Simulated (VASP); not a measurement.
# MoS2 in VASP: single point with PBEsol+D4

Aim: the single point of MoS2 with PBEsol+D4.

Program: VASP 6.6.1. These are calculated values, not measurements. Logs are shortened: lines on timing, memory, paths and dates and some standing lists are left out, and cuts for length are marked.

### 1 The cell of the first run

The cell holds a slab with vacuum, 3 atoms: a = 3.155 Å, b = 3.155 Å, c = 24.520 Å, α = 90.00°, β = 90.00°, γ = 120.00°.

### 2 Single point, PBEsol+D4

The input, INCAR:

```
PREC = Accurate ; ENCUT = 400
EDIFF = 1E-6 ; ISMEAR = 0
SIGMA = 0.04 ; LREAL = F
LASPH = T ; NELM = 120
ALGO = Normal ; ISIF = 2
LWAVE = F ; LCHARG = F
LDIPOL = T ; IDIPOL = 3
DIPOL = 0.5 0.5 0.363 ; GGA = PS
IVDW = 13 ; NBANDS = 20
GGA_COMPAT = F ; NELMDL = -8
```

The input, KPOINTS:

```
Automatic mesh
0
Gamma
  12 12 1
```

The input, POSCAR:

```
MoS2
1.0
    3.1552996899      0.0000000000      0.0000000000
   -1.5776498450      2.7325696880      0.0000000000
    0.0000000000      0.0000000000     24.5200000000
S Mo
2 1
Direct
    0.6666666667      0.3333333333      0.2998287167
    0.6666666667      0.3333333333      0.4262854143
    0.3333333333      0.6666666667      0.3630824004
```

Potentials or basis: VASP PAW PBE potentials, release 64 (S, Mo_sv).

Launch:

```
> cat potpaw_PBE.64/S/POTCAR potpaw_PBE.64/Mo_sv/POTCAR > POTCAR
> mpirun -np 1 vasp_std > vasp.out
```

OUTCAR:

```text
PREC = Accurate
   ENCUT = 400
   EDIFF = 1E-6
   ISMEAR = 0
   LREAL = F
   LASPH = T
   NELM = 120
   ISIF = 2
   GGA = PS
   IVDW = 13
   NELMDL = -8

 ion  position               nearest neighbor table
   1  0.667  0.333  0.300-   3 2.39   3 2.39   3 2.39
   2  0.667  0.333  0.426-   3 2.39   3 2.39   3 2.39
   3  0.333  0.667  0.363-   2 2.39   2 2.39   2 2.39   1 2.39   1 2.39   1 2.39

  LATTYP: Found a hexagonal cell.
 ALAT       =     3.1552996899
 C/A-ratio  =     7.7710526447

  Lattice vectors:

 A1 = (   3.1552996899,   0.0000000000,   0.0000000000)
 A2 = (  -1.5776498450,   2.7325696880,   0.0000000000)
 A3 = (   0.0000000000,   0.0000000000,  24.5200000000)

Analysis of symmetry for initial positions (statically):
=====================================================================
 Subroutine PRICEL returns:
 Original cell was already a primitive cell.

 Routine SETGRP: Setting up the symmetry group for a
 hexagonal supercell.

 Subroutine GETGRP returns: Found  6 space group operations
 (whereof  6 operations were pure point group operations)
 out of a pool of 24 trial point group operations.

The static configuration has the point symmetry C_3v.

Analysis of symmetry for dynamics (positions and initial velocities):
=====================================================================
 Subroutine PRICEL returns:
 Original cell was already a primitive cell.

 Routine SETGRP: Setting up the symmetry group for a
 hexagonal supercell.

 Subroutine GETGRP returns: Found  6 space group operations
 (whereof  6 operations were pure point group operations)
 out of a pool of 24 trial point group operations.

The dynamic configuration has the point symmetry C_3v.

 Subroutine INISYM returns: Found  6 space group operations
 (whereof  6 operations are pure point group operations),
 and found     1 'primitive' translations

----------------------------------------------------------------------------------------

                                     Primitive cell

  volume of cell :     211.4133

  direct lattice vectors                    reciprocal lattice vectors
     3.155299690  0.000000000  0.000000000     0.316927106  0.182977950  0.000000000
    -1.577649845  2.732569688  0.000000000     0.000000000  0.365955900  0.000000000
     0.000000000  0.000000000 24.520000000     0.000000000  0.000000000  0.040783034

  length of vectors
     3.155299690  3.155299690 24.520000000     0.365955900  0.365955900  0.040783034

  position of ions in fractional coordinates (direct lattice)
     0.666666667  0.333333333  0.299828717
     0.666666667  0.333333333  0.426285414
     0.333333333  0.666666667  0.363082400

  ion indices of the primitive-cell ions
   primitive index   ion index
                 1           1
                 2           2
                 3           3

----------------------------------------------------------------------------------------

 KPOINTS: Automatic mesh

Automatic generation of k-mesh.
 Grid dimensions read from file:
 generate k-points for:   12   12    1

 Generating k-lattice:

  Cartesian coordinates                     Fractional coordinates (reciprocal lattice)
     0.026410592  0.015248163  0.000000000     0.083333333  0.000000000  0.000000000
     0.000000000  0.030496325  0.000000000     0.000000000  0.083333333  0.000000000
     0.000000000  0.000000000  0.040783034     0.000000000  0.000000000  1.000000000

  Length of vectors
     0.030496325  0.030496325  0.040783034

  Shift w.r.t. Gamma in fractional coordinates (k-lattice)
     0.000000000  0.000000000  0.000000000

 Subroutine IBZKPT returns following result:
 ===========================================

 Found     19 irreducible k-points:

 Following reciprocal coordinates:
            Coordinates               Weight
  0.000000  0.000000  0.000000      1.000000
  0.083333  0.000000  0.000000      6.000000
  0.166667  0.000000  0.000000      6.000000
  0.250000  0.000000  0.000000      6.000000
  0.333333  0.000000  0.000000      6.000000
  0.416667  0.000000  0.000000      6.000000
[... 11 lines left out ...]
  0.333333  0.250000  0.000000     12.000000
  0.333333  0.333333  0.000000      2.000000
   k-points           NKPTS =     19   k-points in BZ     NKDIM =     19   number of bands    NBANDS=     20
   number of dos      NEDOS =    301   number of ions     NIONS =      3
   total plane-waves  NPLWV =  92160
   dimension x,y,z NGX =    24 NGY =   24 NGZ =  160
   dimension x,y,z NGXF=    48 NGYF=   48 NGZF=  320
   ions per type =               2   1
   NGX,Y,Z   is equivalent  to a cutoff of  12.65, 12.65, 10.85 a.u.
   NGXF,Y,Z  is equivalent  to a cutoff of  25.29, 25.29, 21.70 a.u.
 SYSTEM =  unknown system
   PREC   = accura    normal or accurate (medium, high low for compatibility)
   ISTART =      0    job   : 0-new  1-cont  2-samecut
   ICHARG =      2    charge: 1-file 2-atom 10-const
   ISPIN  =      1    spin polarized calculation?
   LNONCOLLINEAR =      F non collinear calculations
   LSORBIT =      F    spin-orbit coupling
   LASPH  =      T    aspherical Exc in radial PAW
   ENCUT  =  400.0 eV  29.40 Ry    5.42 a.u.   5.15  5.15 39.99*2*pi/ulx,y,z
   NELM   =    120;   NELMIN=  2; NELMDL= -8     # of ELM steps
   EDIFF  = 0.1E-05   stopping-criterion for ELM
   LREAL  =      F    real-space projection
   EDIFFG = 0.1E-04   stopping-criterion for IOM
   NSW    =      0    number of steps for IOM
   IBRION =     -1    ionic relax: 0-MD 1-quasi-New 2-CG
   NFREE  =      0    steps in history (QN), initial steepest desc. (CG)
   ISIF   =      2    stress and relaxation
   ISYM   =      2    0-nonsym 1-usesym 2-fastsym
   POTIM  = 0.5000    time-step for ionic-motion
   TEBEG  =    0.0;   TEEND  =   0.0 temperature during run
   PSTRESS=    0.0 pullay stress
   NELECT =      26.0000    total number of electrons
   NUPDOWN=      -1.0000    fix difference up-down
   EMIN   =  10.00;   EMAX   =-10.00  energy-range for DOS
   EFERMI =   0.00;   METHOD = LEGACY
   ISMEAR =     0;   SIGMA  =   0.04  broadening in eV -4-tet -1-fermi 0-gaus
   EFERMI_NEDOS =   21; number of points for ismear=-14 and -15
   IALGO  =     38    algorithm
   IMIX   =      4    mixing-type and parameters
     AMIX     =   0.40;   BMIX     =  1.00
     AMIX_MAG =   1.60;   BMIX_MAG =  1.00
  volume/ion in A,a.u.               =      70.47       475.56
  Fermi-wavevector in a.u.,A,eV,Ry     =   0.814120  1.538464  9.017827  0.662792
  Thomas-Fermi vector in A             =   1.923969
   LORBIT       =      0    0 simple, 1 ext, 2 COOP (PROOUT), +10 PAW based schemes
   GGA     = PS    functional components
   LHFCALC =     F    Hartree Fock is set to
   AEXX    =    0.0000 exact exchange contribution
   IVDW    =    13    specifies the selected vdW correction
   LEPSILON=     F    determine dielectric tensor
   LRPA    =     F    only Hartree local field effects (RPA)
 non-spin polarized calculation
 Gauss-broadening in eV      SIGMA  =   0.04
  energy-cutoff  :      400.00
  volume of cell :      211.41
 maximum number of plane-waves:      3862
 NGX is ok and might be reduce to    24
   NGX = 11   NGY = 11   NGZ = 79

 dipolmoment           0.000000      0.000000     -0.000002 electrons x Angstroem

 number of electron      26.0000000 magnetization

 dipolmoment           0.000000      0.000000      0.000050 electrons x Angstroem

 Free energy of the ion-electron system (eV)
  ---------------------------------------------------
  ext. energy  EPLUGINS =         0.00000000
  ---------------------------------------------------
  free energy    TOTEN  =       -23.42091404 eV

  energy without entropy =      -23.42091404  energy(sigma->0) =      -23.42091404

 E-fermi :  -2.4238     XC(G=0):  -3.1571

 val. band max:       -2.7523729794   @ k =   0.3333   0.3333   0.0000
 cond. band min:      -1.0025336716   @ k =   0.3333   0.3333   0.0000
 fundamental gap:      1.7498393078
 Fermi energy:        -2.4238448912

 k-point     1 :       0.0000    0.0000    0.0000
  band No.  band energies     occupation
      1     -63.4468      2.00000
      2     -37.6527      2.00000
      3     -37.4082      2.00000
      4     -37.4082      2.00000
      5     -16.9315      2.00000
      6     -15.5521      2.00000
[... 12 lines left out ...]
     19       2.9382      0.00000
     20       3.3614      0.00000

 k-point     2 :       0.0833    0.0000    0.0000
  band No.  band energies     occupation
      1     -63.4439      2.00000
      2     -37.6471      2.00000
      3     -37.4367      2.00000
      4     -37.4146      2.00000
      5     -16.8236      2.00000
      6     -15.5090      2.00000
[... 12 lines left out ...]
     19       3.0763      0.00000
     20       3.5440      0.00000

 k-point     3 :       0.1667    0.0000    0.0000
  band No.  band energies     occupation
      1     -63.4361      2.00000
      2     -37.6317      2.00000
      3     -37.5143      2.00000
      4     -37.4322      2.00000
      5     -16.5165      2.00000
      6     -15.3865      2.00000
[... 12 lines left out ...]
     19       3.4797      0.00000
     20       3.9708      0.00000

 k-point     4 :       0.2500    0.0000    0.0000
  band No.  band energies     occupation
      1     -63.4253      2.00000
      2     -37.6190      2.00000
      3     -37.6106      2.00000
      4     -37.4563      2.00000
      5     -16.0614      2.00000
      6     -15.2065      2.00000
[... 12 lines left out ...]
     19       4.1106      0.00000
     20       4.6340      0.00000

 k-point     5 :       0.3333    0.0000    0.0000
  band No.  band energies     occupation
      1     -63.4146      2.00000
      2     -37.7218      2.00000
      3     -37.5894      2.00000
      4     -37.4802      2.00000
      5     -15.5493      2.00000
      6     -15.0084      2.00000
[... 12 lines left out ...]
     19       4.7978      0.00000
     20       5.2307      0.00000

 k-point     6 :       0.4167    0.0000    0.0000
  band No.  band energies     occupation
      1     -63.4067      2.00000
      2     -37.7960      2.00000
      3     -37.5737      2.00000
      4     -37.4975      2.00000
      5     -15.1210      2.00000
      6     -14.8489      2.00000
[... 12 lines left out ...]
     19       5.0615      0.00000
     20       5.3117      0.00000

 k-point     7 :       0.5000    0.0000    0.0000
  band No.  band energies     occupation
      1     -63.4038      2.00000
      2     -37.8229      2.00000
      3     -37.5681      2.00000
      4     -37.5040      2.00000
      5     -14.9485      2.00000
      6     -14.7868      2.00000
[... 12 lines left out ...]
     19       5.1639      0.00000
     20       5.6090      0.00000
[... 162 lines left out ...]
 k-point    15 :       0.3333    0.1667    0.0000
  band No.  band energies     occupation
      1     -63.4038      2.00000
      2     -37.7714      2.00000
      3     -37.5681      2.00000
      4     -37.5579      2.00000
      5     -14.9708      2.00000
      6     -14.7673      2.00000
[... 12 lines left out ...]
     19       5.9811      0.00000
     20       5.9878      0.00000

 k-point    16 :       0.4167    0.1667    0.0000
  band No.  band energies     occupation
      1     -63.4013      2.00000
      2     -37.7892      2.00000
      3     -37.5691      2.00000
      4     -37.5631      2.00000
      5     -14.8199      2.00000
      6     -14.7074      2.00000
[... 12 lines left out ...]
     19       6.4910      0.00000
     20       6.5134      0.00000

 k-point    17 :       0.2500    0.2500    0.0000
  band No.  band energies     occupation
      1     -63.4038      2.00000
      2     -37.7469      2.00000
      3     -37.5831      2.00000
      4     -37.5680      2.00000
      5     -14.9781      2.00000
      6     -14.7607      2.00000
[... 12 lines left out ...]
     19       5.7054      0.00000
     20       6.0122      0.00000

 k-point    18 :       0.3333    0.2500    0.0000
  band No.  band energies     occupation
      1     -63.3999      2.00000
      2     -37.7520      2.00000
      3     -37.6244      2.00000
      4     -37.5603      2.00000
      5     -14.7456      2.00000
      6     -14.6586      2.00000
[... 12 lines left out ...]
     19       5.5416      0.00000
     20       6.6325      0.00000

 k-point    19 :       0.3333    0.3333    0.0000
  band No.  band energies     occupation
      1     -63.3984      2.00000
      2     -37.7213      2.00000
      3     -37.6724      2.00000
      4     -37.5575      2.00000
      5     -14.6617      2.00000
      6     -14.6152      2.00000
[... 12 lines left out ...]
     19       4.9150      0.00000
     20       6.9271      0.00000

------------------------ aborting loop because EDIFF is reached ----------------------------------------

 vacuum level on the upper side and lower side of the slab       (xc-potential included)        -0.012        -0.012

  DFT-D4 for vdW energy calculation

  Edisp (eV):   -0.50570

  FORCE on cell =-STRESS in cart. coord.  units (eV):
  Direction    XX          YY          ZZ          XY          YZ          ZX
  --------------------------------------------------------------------------------------
  -------------------------------------------------------------------------------------
  Total      -0.96528    -0.96528    -0.07212     0.00000     0.00000    -0.00000
  in kB      -7.31531    -7.31531    -0.54655     0.00000     0.00000    -0.00000
  external pressure =       -5.06 kB  Pullay stress =        0.00 kB

 VOLUME and BASIS-vectors are now :
 -----------------------------------------------------------------------------
  energy-cutoff  :      400.00
  volume of cell :      211.41
      direct lattice vectors                 reciprocal lattice vectors
     3.155299690  0.000000000  0.000000000     0.316927106  0.182977950  0.000000000
    -1.577649845  2.732569688  0.000000000     0.000000000  0.365955900  0.000000000
     0.000000000  0.000000000 24.520000000     0.000000000  0.000000000  0.040783034

 POSITION                                       TOTAL-FORCE (eV/Angst)
 -----------------------------------------------------------------------------------
      1.57765      0.91086      7.35180         0.000000      0.000000     -0.000887
      1.57765      0.91086     10.45252        -0.000000     -0.000000      0.020507
     -0.00000      1.82171      8.90278        -0.000000      0.000000     -0.019620
 -----------------------------------------------------------------------------------
    total drift:                                0.000000      0.000000     -0.000211

  FREE ENERGIE OF THE ION-ELECTRON SYSTEM (eV)
  ---------------------------------------------------
  free  energy   TOTEN  =       -23.9266188238 eV

  energy  without entropy=      -23.9266188238  energy(sigma->0) =      -23.92661882

 vacuum level on the upper side and lower side of the slab         3.203         3.202
```

Run time: 61 s. Hardware: 1 thread of Intel Xeon 8481C, shared host; peak memory 0.28 GiB.

What came out:

- Free energy: -23.9266 eV
- Largest force: 0.021 eV/Å
- Band gap on the k mesh: 1.75 eV
- Dispersion energy per atom: -0.169 eV

Forces in eV/Å, atoms in the order of the input:
```
S    0.000  0.000 -0.001
S    0.000  0.000  0.021
Mo   0.000  0.000 -0.020
```

Caveat: the PAW data sets were made with another functional, which shifts forces and pressure a little.
